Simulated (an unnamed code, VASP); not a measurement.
**One calculation of Br, two programs**

File INCAR:

```
PREC = Accurate ; ENCUT = 600
EDIFF = 1E-6 ; ISMEAR = -1
SIGMA = 0.05 ; LREAL = F
LASPH = T ; NELM = 100
ALGO = Normal ; ISIF = 3
LWAVE = F ; LCHARG = F
GGA = PE ; IBRION = 2
NSW = 60 ; EDIFFG = -0.01
```

KPOINTS

```
regular mesh
0
Gamma
  13 13 13
```

File POSCAR:

```
Br
1.0
   -1.4234917050      1.4234917050      3.5775173700
    1.4234917050     -1.4234917050      3.5775173700
    1.4234917050      1.4234917050     -3.5775173700
Br
1
Direct
    0.0000000000      0.0000000000      0.0000000000
```

File input.yaml:

```yaml
crystal:
  lattice:
    - [-1.423491705, 1.423491705, 3.57751737]
    - [1.423491705, -1.423491705, 3.57751737]
    - [1.423491705, 1.423491705, -3.57751737]
  atoms:
    - { symbol: Br, position: [0.0, 0.0, 0.0] }
hamiltonian:
  xc: pbe
  pseudopotentials: { kind: paw }
kpoints:
  mp_grid: { grid: [13, 13, 13] }
scf:
  occupations: { method: fermi_dirac, width: 0.05 }
output:
  forces: true
  stress: true
  eigenvalues: true
relax:
  f_tol: 0.01
  max_steps: 40
  cell: { stress_tol: 0.05 }
```

Alike in both runs: task relaxation of cell and atoms; functional PBE; k mesh 13 × 13 × 13; occupations fermi-dirac, width 0.05 eV; no spin polarisation.

|  | VASP | unnamed code |
| --- | --- | --- |
| version | VASP 6.6.1 | unnamed code |
| potentials or method | VASP PAW PBE potentials, release 64 (Br) | unnamed-code PAW |
| plane-wave cutoff (eV) | 600 | 420 |
| valence electrons in the cell | 7 | 7 |

```csv
,VASP,unnamed code,unnamed code less VASP
"gap on the k mesh at the Fermi level, each at its own relaxed structure (eV)",none,none,-
relaxed volume (Å³/atom),35.96,37.03,+1.074
relaxed length of the cell vector where the two differ most in proportion (Å),4.814,4.932,+0.1178
```

A gap of «none» marks a metal or a gap that the smearing closes.

Noted on VASP's run: the volume moved by over 15 %. Noted on the unnamed code's run: the volume moved by over 15 %; the plane-wave basis is chosen anew once the cell has moved, so the energies of steps on either side of that aren't comparable.

Cost of the runs:

|  | VASP | unnamed code |
| --- | --- | --- |
| wall time | not given | 26 s |
| run on | 1 core | 2 threads |
| processor | Intel Xeon 8259CL | Arm Neoverse V1 |
| launch command | `mpirun -np 1 vasp_std > vasp.out` | `dft run input.yaml --threads 2 --pin off --max-ram 5632MiB --backend cpu --events-out ev --progress --plain --runs-dir out` |

Each time is that of a single run on a shared host, so it is rough. The unnamed code's time covers its whole relaxation, of 12 steps. The unnamed code was a development build. These times show the scale of the cost.
